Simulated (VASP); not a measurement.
Here is a VASP 6.6.1 calculation.

INCAR

```
SYSTEM = Mg
PREC = Accurate ; ENCUT = 600
EDIFF = 1E-6 ; ISMEAR = -1
SIGMA = 0.08 ; LREAL = .FALSE.
LASPH = .TRUE. ; NELM = 120
ALGO = Normal ; ISIF = 2
LWAVE = .FALSE. ; LCHARG = .FALSE.
GGA = PS ; NBANDS = 9
GGA_COMPAT = .FALSE.
```

File KPOINTS:

```
Automatic mesh
0
G
  12 12 7
  0 0 0
```

Contents of POSCAR:

```
Mg
1.0
    3.1771788172      0.0000000000      0.0000000000
   -1.5885894085      2.7515175680      0.0000000000
    0.0000000000      0.0000000000      5.2103300000
Mg
2
Direct
    0.3333333333      0.6666666667      0.2500000000
    0.6666666667      0.3333333333      0.7500000000
```

Potentials or basis: VASP PAW PBE potentials, release 64 (Mg).

Run with:

```bash
$ cat potpaw_PBE.64/Mg/POTCAR > POTCAR
$ mpirun -np 1 vasp_std > vasp.out
```

Q: Predict the band gap on the k mesh.

A: Zero (bands 2 and 3 overlap by 2.35 eV).

Q: Predict the pressure.

A: -0.5 GPa.

Stress tensor (GPa, compression positive):
```
 0.01  0.00  0.00
 0.00  0.01  0.00
 0.00  0.00 -1.44
```

Caveat: the cell differs from its parent crystal (equal xx and yy strain of -1 %); the PAW data sets were made with another functional, which shifts forces and pressure a little.

Time and hardware: the PBEsol single point behind this (2 atoms in its input) took 24 s (wall time) on one MPI rank of Intel Xeon (Emerald Rapids). The host was shared, so the time is rough.
